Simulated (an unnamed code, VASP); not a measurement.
# PtBr in VASP and in the unnamed code

Contents of INCAR:

```
SYSTEM = PtBr
  ALGO = Normal
  EDIFF = 1E-6
  ENCUT = 520
  GGA = PE
  ISIF = 2
  ISMEAR = 0
  LASPH = .TRUE.
  LCHARG = .FALSE.
  LREAL = .FALSE.
  LWAVE = .FALSE.
  NBANDS = 25
  NELM = 100
  PREC = Accurate
  SIGMA = 0.1
```

Contents of KPOINTS:

```
k-points
0
G
  6 6 4
  0 0 0
```

The input POSCAR:

```
PtBr
1.0
    4.1438261752      0.0000000000      0.0000000000
   -2.0719130875      3.5886587366      0.0000000000
    0.0000000000      0.0000000000      6.6361947187
Pt Br
2 2
Direct
    0.3333333333      0.6666666667      0.0000000000
    0.6666666667      0.3333333333      0.5000000000
    0.3333333333      0.6666666667      0.3821000000
    0.6666666667      0.3333333333      0.8821000000
```

Input for the unnamed code:

```yaml
crystal:
  lattice:
    - [4.1438261752, 0.0, 0.0]
    - [-2.0719130875, 3.5886587366, 0.0]
    - [0.0, 0.0, 6.6361947187]
  atoms:
    - { symbol: Pt, position: [0.3333333333, 0.6666666667, 0.0] }
    - { symbol: Pt, position: [0.6666666667, 0.3333333333, 0.5] }
    - { symbol: Br, position: [0.3333333333, 0.6666666667, 0.3821] }
    - { symbol: Br, position: [0.6666666667, 0.3333333333, 0.8821] }
basis:
  ecutwfc: 420
kpoints:
  mp_grid: { grid: [6, 6, 4] }
hamiltonian:
  xc: pbe
scf:
  occupations: { method: gaussian, width: 0.1 }
  lower_state_search: "off"
output:
  forces: true
  stress: true
  eigenvalues: true
```

Alike in both runs: task single point; functional PBE; k mesh 6 × 6 × 4; occupations gaussian, width 0.1 eV; no spin polarisation.

|  | VASP | unnamed code |
| --- | --- | --- |
| version | VASP 6.6.1 | unnamed code |
| potentials or method | VASP PAW PBE potentials, release 64 (Pt, Br) | scalar-relativistic, plane waves, PAW |
| plane-wave cutoff (eV) | 520 | 420 |
| valence electrons in the cell | 34 | 50 |

```csv
,VASP,unnamed code,unnamed code less VASP
gap on the k mesh at the Fermi level (eV),none,none,-
pressure (GPa),2.9,3.0,+0.02
"traceless stress, the component that is largest in VASP (GPa)",0.56,0.56,+0.003
rms of the force components (eV/Å),0.109,0.108,-0.0004
```

Atom by atom the forces differ by 0.000 eV/Å (rms over components). A gap of «none» marks a metal or a gap that the smearing closes. VASP's potentials hold 34 valence electrons a cell and the unnamed code's 50, so a difference there can come from the potentials and not from the codes.

Neither program's run includes spin-orbit coupling.

How long it took:

- unnamed code: 1.4 s of wall time on 1 thread of an AMD EPYC 9B45 (Zen 5), started by `dft run input.yaml --threads 1 --pin off --max-ram 2560MiB --backend cpu --events-out ev --progress --plain --runs-dir out`.

Each run was timed once on a shared host, so it is rough. A run may also have computed things that aren't shown. The unnamed code was a development build.
